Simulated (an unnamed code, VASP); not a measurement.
## TaN: VASP beside the unnamed code

```
Ta N
1.0
     0.00000    2.17384    2.17384
     2.17384    0.00000    2.17384
     2.17384    2.17384    0.00000
Ta N
1 1
Cartesian
  2.1880 2.1738 2.1880
  -0.1830 0.0000 -0.1830
```

Change from the starting cell: mode 4 frozen in at -0.183 Å and mode 6 at -0.183 Å (largest displacements).

Alike in both runs: task single point; functional LDA; k mesh 18 × 18 × 18; occupations gaussian, width 0.15 eV; no spin polarisation.

|  | VASP | unnamed code |
| --- | --- | --- |
| version | VASP 6.6.1 | unnamed code |
| potentials or method | VASP PAW LDA potentials, release 64 (Ta_pv, N), cutoff 520 eV | scalar-relativistic, plane waves, PAW |
| valence electrons in the cell | 16 | 18 |

```tsv
	VASP	unnamed code	unnamed code less VASP
gap on the k mesh at the Fermi level (eV)	none	none	-
pressure (GPa)	16.6	14.2	-2.42
traceless stress, the component that is largest in VASP (GPa)	-14.42	-14.14	+0.280
rms of the force components (eV/Å)	1.841	1.806	-0.0353
```

LDA's correlation is that of Perdew and Zunger in VASP and of Perdew and Wang (1992) in the unnamed code. Atom by atom the forces differ by 0.035 eV/Å (rms over components). A gap of «none» marks a metal or a gap that the smearing closes. VASP's potentials hold 16 valence electrons a cell and the unnamed code's 18, so a difference there can come from the potentials and not from the codes.

Spin-orbit coupling is off throughout.

How long it took:

|  | VASP | unnamed code |
| --- | --- | --- |
| wall time | not given | 18 s |
| run on | 1 core | 1 thread |
| processor | AMD EPYC 9R45 (Zen 5) | AMD EPYC 7R43 (Zen 3) |
| launch command | `mpirun -np 1 vasp_std > vasp.out` | `dft run input.yaml --threads 1 --pin off --max-ram 2048MiB --backend cpu --events-out ev --progress --plain --runs-dir out` |

Each run was timed once on a shared host, so it is rough. A run may also have computed things that aren't shown. The unnamed code was a development build.
